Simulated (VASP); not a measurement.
A run of VASP 6.6.1 is set up as follows.

POSCAR

```
CoO
1.0
    2.6514650000      0.0000000000      0.0000000000
    0.0000000000      2.6514650000      0.0000000000
    0.0000000000      0.0000000000      2.6514650000
Co O
1 1
Direct
    0.0000000000      0.0000000000      0.0000000000
    0.5000000000      0.5000000000      0.5000000000
```

Contents of INCAR.step1:

```
SYSTEM = CoO
ALGO = Normal
EDIFF = 1E-5
EDIFFG = -0.005
ENCUT = 660
GGA = PE
GGA_COMPAT = .FALSE.
IBRION = 2
ISIF = 3
ISMEAR = -1
LASPH = .TRUE.
LCHARG = .FALSE.
LREAL = .FALSE.
LWAVE = .TRUE.
NELM = 120
NELMIN = 4
NSW = 100
PREC = Accurate
SIGMA = 0.0175
```

Contents of INCAR.step2:

```
SYSTEM = CoO
ALGO = Normal
EDIFF = 1E-7
EDIFFG = -0.1
ENCUT = 660
GGA_COMPAT = .FALSE.
IBRION = 2
ISIF = 3
ISMEAR = -1
ISTART = 1
LASPH = .TRUE.
LCHARG = .FALSE.
LMIXTAU = .TRUE.
LREAL = .FALSE.
LWAVE = .FALSE.
METAGGA = R2SCAN
NELM = 120
NELMIN = 4
NSW = 60
PREC = Accurate
SIGMA = 0.0175
```

KPOINTS

```
k-points
0
G
  7 7 7
  0 0 0
```

Potentials or basis: VASP PAW PBE potentials, release 64 (Co, O).

Run with:

```bash
$ cat potpaw_PBE.64/Co/POTCAR potpaw_PBE.64/O/POTCAR > POTCAR
$ cp INCAR.step1 INCAR
$ mpirun -np 1 vasp_std > vasp.out
$ cp INCAR.step2 INCAR
$ mpirun -np 1 vasp_std > vasp.out
```

Question: What does it give for the space group after relaxing (to 0.1 Å)?

Answer: Pm-3m (No. 221).

Question: What does it give for the band gap on the k mesh?

Answer: Zero (an odd number of electrons rules out a gap without spin polarisation).

Question: Estimate the relaxed cell.

Answer: a = 2.529 Å, b = 2.529 Å, c = 2.529 Å, α = 90.00°, β = 90.00°, γ = 90.00°.

Question: Estimate the relaxed volume.

Answer: 8.09 Å³/atom.

Step by step:
```csv
step,energy change (eV),largest force (eV/Å),pressure (GPa),volume (Å³)
1,0.0000,0.0000,-27.36,18.64
2,-0.1052,0.0000,32.40,14.67
3,-0.2426,0.0000,-0.42,16.18
```

Caveat: the PAW data sets were made with another functional, which shifts forces and pressure a little; an odd number of electrons without spin polarisation forces a metal; a magnetic or distorted state may lie lower; the run has no spin polarisation; semilocal functionals often make such compounds metallic where correlation or magnetic order opens a gap, which also shifts bond lengths. With open d or f shells a metallic result of r2SCAN can be an artefact of self-interaction; +U or a hybrid may open a gap.

The r2SCAN cell relaxation behind this (2 atoms in its input) needed 1.9 min on one MPI rank of Intel Xeon 8481C. The host was shared, so the time is rough.
